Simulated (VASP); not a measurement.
# MgO (Fm-3m) in VASP: settings compared, part 2 of 2

VASP 6.6.1.

## Step 4: Single point, PBE, non-collinear spin, zero start, spin-orbit coupling

File INCAR:

```
PREC = Accurate ; ENCUT = 600
EDIFF = 1E-6 ; ISMEAR = 0
SIGMA = 0.01 ; LREAL = F
LASPH = T ; NELM = 200
ALGO = Normal ; ISIF = 2
LWAVE = F ; LCHARG = F
LNONCOLLINEAR = T ; MAGMOM = 0 0 0 0 0 0
LORBIT = 11 ; LSORBIT = T
GGA_COMPAT = F ; LORBMOM = T
GGA = PE ; NBANDS = 20
```

File KPOINTS:

```
Automatic mesh
0
Gamma
  9 9 9
```

File POSCAR:

```
MgO
1.0
    0.0000000000      2.0970010000      2.0970010000
    2.0970010000      0.0000000000      2.0970010000
    2.0970010000      2.0970010000      0.0000000000
Mg O
1 1
Direct
    0.0000000000      0.0000000000      0.0000000000
    0.5000000000      0.5000000000      0.5000000000
```

Potentials or basis: VASP PAW PBE potentials, release 64 (Mg, O).

The run is started by

```
> cat potpaw_PBE.64/Mg/POTCAR potpaw_PBE.64/O/POTCAR > POTCAR
> mpirun -np 1 vasp_ncl > vasp.out
```

OUTCAR:

```text
PREC = Accurate
   ENCUT = 600
   EDIFF = 1E-6
   ISMEAR = 0
   LREAL = F
   LASPH = T
   NELM = 200
   ISIF = 2
   LNONCOLLINEAR = T
   LORBIT = 11
   LSORBIT = T
   GGA = PE

 ion  position               nearest neighbor table
   1  0.000  0.000  0.000-   2 2.10   2 2.10   2 2.10   2 2.10   2 2.10   2 2.10
   2  0.500  0.500  0.500-   1 2.10   1 2.10   1 2.10   1 2.10   1 2.10   1 2.10

  LATTYP: Found a face centered cubic cell.
 ALAT       =     4.1940020000

  Lattice vectors:

 A1 = (   0.0000000000,   2.0970010000,   2.0970010000)
 A2 = (   2.0970010000,   0.0000000000,   2.0970010000)
 A3 = (   2.0970010000,   2.0970010000,   0.0000000000)

Analysis of symmetry for initial positions (statically):
=====================================================================
 Subroutine PRICEL returns:
 Original cell was already a primitive cell.

 Routine SETGRP: Setting up the symmetry group for a
 face centered cubic supercell.

 Subroutine GETGRP returns: Found 48 space group operations
 (whereof 48 operations were pure point group operations)
[... 816 lines left out ...]
     0.0000000     0.0000000     0.0000000     0.0000000     0.0000000     0.0000000     0.0000000
     0.0000000     0.0000000     0.0000000     0.0000000     0.0000000     0.0000000     0.0000000
     0.0000000     0.0000000     0.0000000     0.0000000     0.0000000     0.0000000     0.0000000
     0.0000000     0.0000000     0.0000000     0.0000000     0.0000000     0.0000000     0.0000000
     0.0000000     0.0000000     0.0000000     0.0000000     0.0000000     0.0000000     0.0000000
     0.0000000     0.0000000     0.0000000     0.0000000     0.0000000     0.0000000     0.0000000

 Ion:    2  E_soc:     -0.0001653
 l=   1
     0.0000000    -0.0000275    -0.0000275
    -0.0000275     0.0000000    -0.0000275
    -0.0000275    -0.0000275     0.0000000
 l=   2
     0.0000000     0.0000000     0.0000000     0.0000000     0.0000000
     0.0000000     0.0000000     0.0000000     0.0000000     0.0000000
     0.0000000     0.0000000     0.0000000     0.0000000     0.0000000
     0.0000000     0.0000000     0.0000000     0.0000000     0.0000000
     0.0000000     0.0000000     0.0000000     0.0000000     0.0000000
 l=   3
     0.0000000     0.0000000     0.0000000     0.0000000     0.0000000     0.0000000     0.0000000
     0.0000000     0.0000000     0.0000000     0.0000000     0.0000000     0.0000000     0.0000000
     0.0000000     0.0000000     0.0000000     0.0000000     0.0000000     0.0000000     0.0000000
     0.0000000     0.0000000     0.0000000     0.0000000     0.0000000     0.0000000     0.0000000
     0.0000000     0.0000000     0.0000000     0.0000000     0.0000000     0.0000000     0.0000000
     0.0000000     0.0000000     0.0000000     0.0000000     0.0000000     0.0000000     0.0000000
     0.0000000     0.0000000     0.0000000     0.0000000     0.0000000     0.0000000     0.0000000

 total charge

# of ion       s       p       d       tot
------------------------------------------
    1        0.150   0.183   0.082   0.415
    2        1.539   3.570   0.000   5.109
--------------------------------------------------
tot          1.689   3.753   0.082   5.525

 magnetization (x)

# of ion       s       p       d       tot
------------------------------------------
    1        0.000  -0.000   0.000  -0.000
    2        0.000  -0.000   0.000  -0.000
--------------------------------------------------
tot          0.000  -0.000   0.000  -0.000

 magnetization (y)

# of ion       s       p       d       tot
------------------------------------------
    1        0.000   0.000   0.000   0.000
    2        0.000  -0.000   0.000  -0.000
--------------------------------------------------
tot          0.000  -0.000   0.000  -0.000

 magnetization (z)

# of ion       s       p       d       tot
------------------------------------------
    1       -0.000   0.000  -0.000  -0.000
    2       -0.000   0.000   0.000   0.000
--------------------------------------------------
tot         -0.000   0.000  -0.000   0.000
```

OSZICAR:

```text
N       E                     dE             d eps       ncg     rms          rms(c)
DAV:   1     0.270875736866E+02    0.27088E+02   -0.42060E+03  1496   0.812E+02
DAV:   2    -0.120522501760E+02   -0.39140E+02   -0.37017E+02  1748   0.186E+02
DAV:   3    -0.134570852058E+02   -0.14048E+01   -0.13973E+01  1696   0.303E+01
DAV:   4    -0.134621613993E+02   -0.50762E-02   -0.50759E-02  1572   0.202E+00
DAV:   5    -0.134621806602E+02   -0.19261E-04   -0.19261E-04  1548   0.123E-01    0.723E+00
DAV:   6    -0.119143710795E+02    0.15478E+01   -0.28859E+00  1428   0.180E+01    0.215E+00
DAV:   7    -0.119072477754E+02    0.71233E-02   -0.76978E-02  1516   0.257E+00    0.137E+00
DAV:   8    -0.119023102041E+02    0.49376E-02   -0.31789E-02  1428   0.230E+00    0.351E-01
DAV:   9    -0.119015777145E+02    0.73249E-03   -0.29939E-04  1576   0.212E-01    0.224E-01
DAV:  10    -0.119012434176E+02    0.33430E-03   -0.11915E-03  1472   0.371E-01    0.320E-02
DAV:  11    -0.119012428606E+02    0.55698E-06   -0.14960E-05  1504   0.455E-02    0.140E-02
DAV:  12    -0.119012426511E+02    0.20958E-06   -0.20885E-06  1532   0.159E-02
   1 F= -.11901243E+02 E0= -.11901243E+02  d E =-.190078E-48  mag=     0.0000     0.0000    -0.0000
```

Wall time 34 s (1 thread of Intel Xeon 8481C, shared host); peak memory 0.21 GiB.

What came out:

* Free energy: -11.9012 eV
* Pressure: 5.8 GPa
* Net moment: 0.00 μB per cell
* Valence electrons inside the program's atomic spheres: Mg 0.41; O 5.11

Moments on the atoms (μB; x, y, z):
```
Mg  0.00 0.00 0.00
O   0.00 0.00 0.00
```

Caveat: the cell stands under pressure.

## Step 5: Single point, PBE, non-collinear spin, zero start, spin-orbit coupling

File INCAR:

```
SYSTEM = MgO
PREC = Accurate
ENCUT = 600
EDIFF = 1E-6
ISMEAR = 0
SIGMA = 0.01
LREAL = .False.
LASPH = .True.
NELM = 200
ALGO = Normal
ISIF = 2
LWAVE = .False.
LCHARG = .False.
MAGMOM = 0 0 0 0 0 0
LORBIT = 11
LSORBIT = .True.
GGA_COMPAT = .False.
LORBMOM = .True.
GGA = PE
NBANDS = 20
```

File KPOINTS:

```
regular mesh
0
Gamma
  9 9 9
  0 0 0
```

POSCAR is that of step 4.

Potentials or basis: VASP PAW PBE potentials, release 64 (Mg, O).

The run is started by

```
> cat potpaw_PBE.64/Mg/POTCAR potpaw_PBE.64/O/POTCAR > POTCAR
> mpirun -np 1 vasp_ncl > vasp.out
```

OUTCAR:

```text
SYSTEM = MgO
   PREC = Accurate
   ENCUT = 600
   EDIFF = 1E-6
   ISMEAR = 0
   LREAL = .False.
   LASPH = .True.
   NELM = 200
   ISIF = 2
   LORBIT = 11
   LSORBIT = .True.
   GGA = PE

 ion  position               nearest neighbor table
   1  0.000  0.000  0.000-   2 2.10   2 2.10   2 2.10   2 2.10   2 2.10   2 2.10
   2  0.500  0.500  0.500-   1 2.10   1 2.10   1 2.10   1 2.10   1 2.10   1 2.10

  LATTYP: Found a face centered cubic cell.
 ALAT       =     4.1940020000

  Lattice vectors:

 A1 = (   0.0000000000,   2.0970010000,   2.0970010000)
 A2 = (   2.0970010000,   0.0000000000,   2.0970010000)
 A3 = (   2.0970010000,   2.0970010000,   0.0000000000)

Analysis of symmetry for initial positions (statically):
=====================================================================
 Subroutine PRICEL returns:
 Original cell was already a primitive cell.

 Routine SETGRP: Setting up the symmetry group for a
 face centered cubic supercell.

 Subroutine GETGRP returns: Found 48 space group operations
 (whereof 48 operations were pure point group operations)
 out of a pool of 48 trial point group operations.

The static configuration has the point symmetry O_h .

Analysis of symmetry for dynamics (positions and initial velocities):
=====================================================================
 Subroutine PRICEL returns:
 Original cell was already a primitive cell.

 Routine SETGRP: Setting up the symmetry group for a
 face centered cubic supercell.

 Subroutine GETGRP returns: Found 48 space group operations
 (whereof 48 operations were pure point group operations)
 out of a pool of 48 trial point group operations.

The dynamic configuration has the point symmetry O_h .

Analysis of structural, dynamic, and magnetic symmetry:
=====================================================================
 Subroutine PRICEL returns:
 Original cell was already a primitive cell.

[... 758 lines left out ...]
            0.000   0.000   0.000

 orbital moment (y)

 # of ion     p       d       tot
 ----------------------------------------
  1         0.000  -0.000  -0.000
  2         0.000   0.000   0.000
 ----------------------------------------
            0.000  -0.000  -0.000

 orbital moment (z)

 # of ion     p       d       tot
 ----------------------------------------
  1         0.000   0.000   0.000
  2         0.000   0.000   0.000
 ----------------------------------------
            0.000   0.000   0.000

 Spin-Orbit-Coupling matrix elements

 Ion:    1  E_soc:     -0.0000372
 l=   1
     0.0000000    -0.0000062    -0.0000062
    -0.0000062     0.0000000    -0.0000062
    -0.0000062    -0.0000062     0.0000000
 l=   2
     0.0000000     0.0000000     0.0000000     0.0000000    -0.0000000
     0.0000000     0.0000000    -0.0000000     0.0000000    -0.0000000
     0.0000000    -0.0000000     0.0000000    -0.0000000     0.0000000
     0.0000000     0.0000000    -0.0000000     0.0000000    -0.0000000
    -0.0000000    -0.0000000     0.0000000    -0.0000000     0.0000000
 l=   3
     0.0000000     0.0000000     0.0000000     0.0000000     0.0000000     0.0000000     0.0000000
     0.0000000     0.0000000     0.0000000     0.0000000     0.0000000     0.0000000     0.0000000
     0.0000000     0.0000000     0.0000000     0.0000000     0.0000000     0.0000000     0.0000000
     0.0000000     0.0000000     0.0000000     0.0000000     0.0000000     0.0000000     0.0000000
     0.0000000     0.0000000     0.0000000     0.0000000     0.0000000     0.0000000     0.0000000
     0.0000000     0.0000000     0.0000000     0.0000000     0.0000000     0.0000000     0.0000000
     0.0000000     0.0000000     0.0000000     0.0000000     0.0000000     0.0000000     0.0000000

 Ion:    2  E_soc:     -0.0001653
 l=   1
     0.0000000    -0.0000275    -0.0000275
    -0.0000275     0.0000000    -0.0000275
    -0.0000275    -0.0000275     0.0000000
 l=   2
     0.0000000     0.0000000     0.0000000     0.0000000     0.0000000
     0.0000000     0.0000000     0.0000000     0.0000000     0.0000000
     0.0000000     0.0000000     0.0000000     0.0000000     0.0000000
     0.0000000     0.0000000     0.0000000     0.0000000     0.0000000
     0.0000000     0.0000000     0.0000000     0.0000000     0.0000000
 l=   3
     0.0000000     0.0000000     0.0000000     0.0000000     0.0000000     0.0000000     0.0000000
     0.0000000     0.0000000     0.0000000     0.0000000     0.0000000     0.0000000     0.0000000
     0.0000000     0.0000000     0.0000000     0.0000000     0.0000000     0.0000000     0.0000000
     0.0000000     0.0000000     0.0000000     0.0000000     0.0000000     0.0000000     0.0000000
     0.0000000     0.0000000     0.0000000     0.0000000     0.0000000     0.0000000     0.0000000
     0.0000000     0.0000000     0.0000000     0.0000000     0.0000000     0.0000000     0.0000000
     0.0000000     0.0000000     0.0000000     0.0000000     0.0000000     0.0000000     0.0000000

 total charge

# of ion       s       p       d       tot
------------------------------------------
    1        0.150   0.183   0.082   0.415
    2        1.539   3.570   0.000   5.109
--------------------------------------------------
tot          1.689   3.753   0.082   5.525

 magnetization (x)

# of ion       s       p       d       tot
------------------------------------------
    1        0.000  -0.000   0.000  -0.000
    2        0.000  -0.000   0.000  -0.000
--------------------------------------------------
tot          0.000  -0.000   0.000  -0.000

 magnetization (y)

# of ion       s       p       d       tot
------------------------------------------
    1        0.000   0.000   0.000   0.000
    2        0.000  -0.000   0.000  -0.000
--------------------------------------------------
tot          0.000  -0.000   0.000  -0.000

 magnetization (z)

# of ion       s       p       d       tot
------------------------------------------
    1       -0.000   0.000  -0.000  -0.000
    2       -0.000   0.000   0.000   0.000
--------------------------------------------------
tot         -0.000   0.000  -0.000   0.000
```

Run time: 27 s. Hardware: 1 thread of Intel Xeon 8481C, shared host; peak memory 0.21 GiB.

Results:

```
Free energy                                           : -11.9012 eV
Pressure                                              : 5.8 GPa
Net moment                                            : 0.00 μB per cell
Valence electrons inside the program's atomic spheres : Mg 0.41; O 5.11
```

Moments on the atoms (μB; x, y, z):
```
Mg  0.00 0.00 0.00
O   0.00 0.00 0.00
```

Caveat: the cell stands under pressure.

## Step 6: Single point, PBE

File INCAR:

```
PREC = Accurate ; ENCUT = 600
EDIFF = 1E-6 ; ISMEAR = 0
SIGMA = 0.01 ; LREAL = F
LASPH = T ; NELM = 120
ALGO = Normal ; ISIF = 2
LWAVE = F ; LCHARG = T
GGA = PE ; LELF = T
LVHAR = T ; NBANDS = 11
GGA_COMPAT = F
```

File KPOINTS:

```
regular mesh
0
Gamma
  9 9 9
```

POSCAR is that of step 5.

Potentials or basis: VASP PAW PBE potentials, release 64 (Mg, O).

The run is started by

```
> cat potpaw_PBE.64/Mg/POTCAR potpaw_PBE.64/O/POTCAR > POTCAR
> mpirun -np 1 vasp_std > vasp.out
```

OUTCAR:

```text
PREC = Accurate
   ENCUT = 600
   EDIFF = 1E-6
   ISMEAR = 0
   LREAL = F
   LASPH = T
   NELM = 120
   ISIF = 2
   GGA = PE

 ion  position               nearest neighbor table
   1  0.000  0.000  0.000-   2 2.10   2 2.10   2 2.10   2 2.10   2 2.10   2 2.10
   2  0.500  0.500  0.500-   1 2.10   1 2.10   1 2.10   1 2.10   1 2.10   1 2.10

  LATTYP: Found a face centered cubic cell.
 ALAT       =     4.1940020000

  Lattice vectors:

 A1 = (   0.0000000000,   2.0970010000,   2.0970010000)
 A2 = (   2.0970010000,   0.0000000000,   2.0970010000)
 A3 = (   2.0970010000,   2.0970010000,   0.0000000000)

Analysis of symmetry for initial positions (statically):
=====================================================================
 Subroutine PRICEL returns:
 Original cell was already a primitive cell.

 Routine SETGRP: Setting up the symmetry group for a
 face centered cubic supercell.

 Subroutine GETGRP returns: Found 48 space group operations
 (whereof 48 operations were pure point group operations)
 out of a pool of 48 trial point group operations.

The static configuration has the point symmetry O_h .
[... 170 lines left out ...]
      1     -14.0467      2.00000
      2       3.2823      2.00000
      3       3.2823      2.00000
      4       3.2823      2.00000
      5       8.1367      0.00000
      6      19.1577      0.00000
      7      19.1577      0.00000
      8      19.1577      0.00000
      9      23.1074      0.00000
     10      24.8979      0.00000
     11      24.8979      0.00000
[... 309 lines left out ...]
 k-point    24 :       0.4444    0.4444    0.0000
  band No.  band energies     occupation
      1     -12.5179      2.00000
      2      -0.7815      2.00000
      3       1.9508      2.00000
      4       1.9508      2.00000
      5      12.5223      0.00000
      6      13.3750      0.00000
      7      16.5319      0.00000
      8      22.3582      0.00000
      9      22.3582      0.00000
     10      29.0762      0.00000
     11      29.9442      0.00000

 [... further k-points ...]

------------------------ aborting loop because EDIFF is reached ----------------------------------------

  FORCE on cell =-STRESS in cart. coord.  units (eV):
  Direction    XX          YY          ZZ          XY          YZ          ZX
  --------------------------------------------------------------------------------------
  -------------------------------------------------------------------------------------
  Total        0.6815370      0.6815370      0.6815370      0.0000000     -0.0000000     -0.0000000
  in kB       59.2071452     59.2071452     59.2071452      0.0000000     -0.0000000     -0.0000000
  external PRESSURE =      59.2071452 kB  Pullay stress =       0.0000000 kB

 VOLUME and BASIS-vectors are now :
 -----------------------------------------------------------------------------
  energy-cutoff  :      600.00
  volume of cell :       18.44
      direct lattice vectors                 reciprocal lattice vectors
     0.000000000  2.097001000  2.097001000    -0.238435747  0.238435747  0.238435747
     2.097001000  0.000000000  2.097001000     0.238435747 -0.238435747  0.238435747
     2.097001000  2.097001000  0.000000000     0.238435747  0.238435747 -0.238435747

 POSITION                                       TOTAL-FORCE (eV/Angst)
 -----------------------------------------------------------------------------------
      0.00000      0.00000      0.00000        -0.000000     -0.000000      0.000000
      2.09700      2.09700      2.09700         0.000000      0.000000     -0.000000
 -----------------------------------------------------------------------------------
    total drift:                               -0.000000     -0.000000      0.000000

  FREE ENERGIE OF THE ION-ELECTRON SYSTEM (eV)
  ---------------------------------------------------
  free  energy   TOTEN  =       -11.9011410137 eV

  energy  without entropy=      -11.9011410137  energy(sigma->0) =      -11.90114101
```

stdout:

```text
POSCAR found type information on POSCAR MgO
 POSCAR found :  2 types and       2 ions
 scaLAPACK will be used
 LDA part: xc-table for (Slater+PW92), standard interpolation
 POSCAR, INCAR and KPOINTS ok, starting setup
 FFT: planning ... GRIDC
 FFT: planning ... GRID_SOFT
 FFT: planning ... GRID
 WAVECAR not read
 entering main loop
```

Run time: 8.6 s. Hardware: 1 thread of Intel Xeon 8481C, shared host; peak memory 0.14 GiB.

What came out:

| Quantity | Value |
| --- | --- |
| Free energy | -11.9011 eV |
| Pressure | 5.9 GPa |
| Band gap on the k mesh | 4.85 eV |

Caveat: the cell stands under pressure.

## Step 7: The runs side by side

```csv
level,potentials or basis,spin,gap on the mesh (eV),pressure (GPa)
LDA,"VASP PAW LDA potentials, release 64 (Mg, O)",off,4.78,-6.0
PBE,"VASP PAW PBE potentials, release 64 (Mg, O)",off,4.85,5.9
PBE,"VASP PAW PBE potentials, release 64 (Mg, O)","non-collinear, zero start, SOC",-,5.8
```

Alike in all rows: task single point; cell as given; k mesh 9 × 9 × 9; cutoff (eV) 600; smearing gaussian 0.01 eV.

Caveats: the cell stands under pressure (at least some runs); the cell stands under tension (at least some runs).

Absolute energies hang on the potentials; compare differences alone.
